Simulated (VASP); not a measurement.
A run of VASP 6.6.1 is set up as follows.

The input INCAR:

```
PREC     = Accurate       # precision mode
ENCUT    = 520            # plane-wave cutoff, eV
EDIFF    = 1E-8           # SCF threshold, eV
ISMEAR   = -1             # smearing method
SIGMA    = 0.05           # smearing width, eV
LREAL    = F              # projectors in reciprocal space
LASPH    = T              # aspherical terms in the spheres
NELM     = 150            # most SCF steps
ALGO     = Normal         # electronic algorithm
ISIF     = 2              # what is computed and relaxed
LWAVE    = F              # write WAVECAR
LCHARG   = F              # write CHGCAR
ISPIN    = 2              # spin polarisation
MAGMOM   = 1.5            # initial moments
LORBIT   = 11             # projections on sites
LMAXMIX  = 4              # l up to which the mixer works
GGA      = PE             # functional
LEFG     = T            
NBANDS   = 16             # bands
```

The input KPOINTS:

```
regular mesh
0
Gamma
  16 16 16
```

File POSCAR:

```
V
1.0
    0.0000000000      1.9260710962      1.9260710962
    1.9260710962      0.0000000000      1.9260710962
    1.9260710962      1.9260710962      0.0000000000
V
1
Direct
    0.0000000000      0.0000000000      0.0000000000
```

Potentials or basis: VASP PAW PBE potentials, release 64 (V_sv).

Command:

```sh
$ cat potpaw_PBE.64/V_sv/POTCAR > POTCAR
$ mpirun -np 1 vasp_std > vasp.out
```

**Question.** Predict the pressure.

**Answer.** -4.4 GPa.

**Question.** Estimate the net moment.

**Answer.** 0.00 μB per cell.

Caveat: the cell stands under tension; the moments typed at the start vanished in this run.

Time and hardware: the VASP run behind this took 26 s (wall time) on one MPI rank of Intel Xeon 6975P-C (Granite Rapids). The host was shared with other jobs, which can slow a run.
